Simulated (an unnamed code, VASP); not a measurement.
# One calculation of MnO, two programs

The input POSCAR:

```
MnO
1.0
    0.0000000000      2.2239077028      2.2239077028
    2.2239077028      0.0000000000      2.2239077028
    2.2239077028      2.2239077028      0.0000000000
Mn O
1 1
Direct
    0.0000000000      0.0000000000      0.0000000000
    0.5000000000      0.5000000000      0.5000000000
```

The input INCAR.step1:

```
ALGO     = Normal         # electronic algorithm
EDIFF    = 1E-5           # SCF threshold, eV
ENCUT    = 520            # plane-wave cutoff, eV
GGA      = PE             # functional
ISIF     = 2              # what is computed and relaxed
ISMEAR   = -1             # smearing method
ISPIN    = 2              # spin polarisation
KPAR     = 4            
LASPH    = T              # aspherical terms in the spheres
LCHARG   = F              # write CHGCAR
LMAXMIX  = 4              # l up to which the mixer works
LORBIT   = 11             # projections on sites
LREAL    = F              # projectors in reciprocal space
LWAVE    = T              # write WAVECAR
MAGMOM   = 4 0            # initial moments
NBANDS   = 20             # bands
NELM     = 150            # most SCF steps
PREC     = Accurate       # precision mode
SIGMA    = 0.05           # smearing width, eV
```

The input INCAR.step2:

```
AEXX     = 0.1            # exact-exchange fraction
ALGO     = Normal         # electronic algorithm
EDIFF    = 1E-6           # SCF threshold, eV
ENCUT    = 520            # plane-wave cutoff, eV
ISIF     = 2              # what is computed and relaxed
ISMEAR   = -1             # smearing method
ISPIN    = 2              # spin polarisation
ISTART   = 1            
KPAR     = 4            
LASPH    = T              # aspherical terms in the spheres
LCHARG   = F              # write CHGCAR
LHFCALC  = T              # exact exchange
LMAXMIX  = 4              # l up to which the mixer works
LMIXTAU  = T            
LORBIT   = 11             # projections on sites
LREAL    = F              # projectors in reciprocal space
LWAVE    = F              # write WAVECAR
MAGMOM   = 4 0            # initial moments
METAGGA  = R2SCAN         # meta-GGA
NBANDS   = 20             # bands
NELM     = 150            # most SCF steps
PREC     = Accurate       # precision mode
PRECFOCK = Normal       
SIGMA    = 0.05           # smearing width, eV
```

Contents of KPOINTS:

```
k-points
0
Gamma
  6 6 6
```

The input input.yaml:

```yaml
crystal:
  lattice:
    - [0.0, 2.2239077028, 2.2239077028]
    - [2.2239077028, 0.0, 2.2239077028]
    - [2.2239077028, 2.2239077028, 0.0]
  atoms:
    - { symbol: Mn, position: [0.0, 0.0, 0.0], spin: 4.0 }
    - { symbol: O, position: [0.5, 0.5, 0.5] }
hamiltonian:
  xc: { exchange: r2scan, correlation: r2scan, exx: { coeff: 0.1 } }
  pseudopotentials: { kind: paw }
magnetization:
  spin_polarized: true
kpoints:
  mp_grid: { grid: [6, 6, 6] }
scf:
  occupations: { method: fermi_dirac, width: 0.05 }
output:
  forces: true
  stress: true
  eigenvalues: true
```

Alike in both runs: task single point; functional r2SCAN-based global hybrid with a share of 0.1 of exact exchange; k mesh 6 × 6 × 6; occupations fermi-dirac, width 0.05 eV; collinear spin.

|  | VASP | unnamed code |
| --- | --- | --- |
| version | VASP 6.6.1 | unnamed code |
| potentials or method | VASP PAW PBE potentials, release 64 (Mn_pv, O) | unnamed-code PAW |
| plane-wave cutoff (eV) | 520 | 500 |
| valence electrons in the cell | 19 | 21 |

The unnamed code gave:

```
gap on the k mesh at the Fermi level (eV)                     : 0.92
least direct gap on the mesh (eV)                             : 3.91
pressure (GPa)                                                : -0.4
net moment per atom (μB)                                      : 2.50
size of the moment on the site where the two differ most (μB) : 4.30
```

Estimate VASP's values.

gap on the k mesh at the Fermi level (eV): 0.93; least direct gap on the mesh (eV): 3.92; pressure (GPa): -0.1; net moment per atom (μB): 2.50; size of the moment on the site where the two differ most (μB): 4.57.

VASP's potentials were made for PBE, not for r2SCAN-based global hybrid. Site moments also hang on the region over which each program counts them. VASP's potentials hold 19 valence electrons a cell and the unnamed code's 21, so a difference there can come from the potentials and not from the codes.

Noted on the unnamed code's run: the magnetic or orbital state may not be the lowest.

Cost of the runs:

|  | VASP | unnamed code |
| --- | --- | --- |
| wall time | not given | 29 s |
| run on | 4 cores (one MPI rank each) | 2 threads |
| processor | virtual AMD Turin | Arm Neoverse V1 |
| launch command | `mpirun -np 4 vasp_std > vasp.out` | `dft run input.yaml --threads 2 --pin off --max-ram 5632MiB --backend cpu --events-out ev --progress --plain --runs-dir out` |

Each run was timed once on a shared host, so it is rough. A run may also have computed things that aren't shown. The unnamed code was a development build. These times show the scale of the cost.
